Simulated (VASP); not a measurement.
A run of VASP 6.6.1:

INCAR

```
SYSTEM = C
PREC = Accurate
ENCUT = 1300
EDIFF = 1E-6
ISMEAR = -1
SIGMA = 0.05
LREAL = .FALSE.
LASPH = .TRUE.
NELM = 120
ALGO = Normal
ISIF = 2
LWAVE = .FALSE.
LCHARG = .FALSE.
NBANDS = 26
GGA_COMPAT = .FALSE.
```

Contents of KPOINTS:

```
regular mesh
0
G
  12 12 4
  0 0 0
```

File POSCAR:

```
C
1.0
    2.5051726443      0.0000000000      0.0000000000
   -1.2525863222      2.1695431509      0.0000000000
    0.0000000000      0.0000000000      8.1818157839
C
8
Direct
    0.6666666667      0.3333333333      0.8437500000
    0.3333333333      0.6666666667      0.3437500000
    0.6666666667      0.3333333333      0.6562500000
    0.3333333333      0.6666666667      0.1562500000
    0.0000000000      0.0000000000      0.9062500000
    0.0000000000      0.0000000000      0.4062500000
    0.0000000000      0.0000000000      0.5937500000
    0.0000000000      0.0000000000      0.0937500000
```

Potentials or basis: VASP PAW LDA potentials, release 64 (C_h).

The run is started by

```sh
$ cat potpaw_LDA.64/C_h/POTCAR > POTCAR
$ mpirun -np 1 vasp_std > vasp.out
```

Hardware: 1 thread of Intel(R) Xeon(R) Platinum 8259CL CPU @ 2.50GHz (Skylake/Cascade Lake), with other jobs on the host.

Question: How long does it take, and how much memory?

Answer: Wall time 2.7 min on 1 thread of Intel(R) Xeon(R) Platinum 8259CL CPU @ 2.50GHz (Skylake/Cascade Lake), with other jobs on the host, peak memory 0.32 GiB. Counts: scf iterations 11, k points 57.
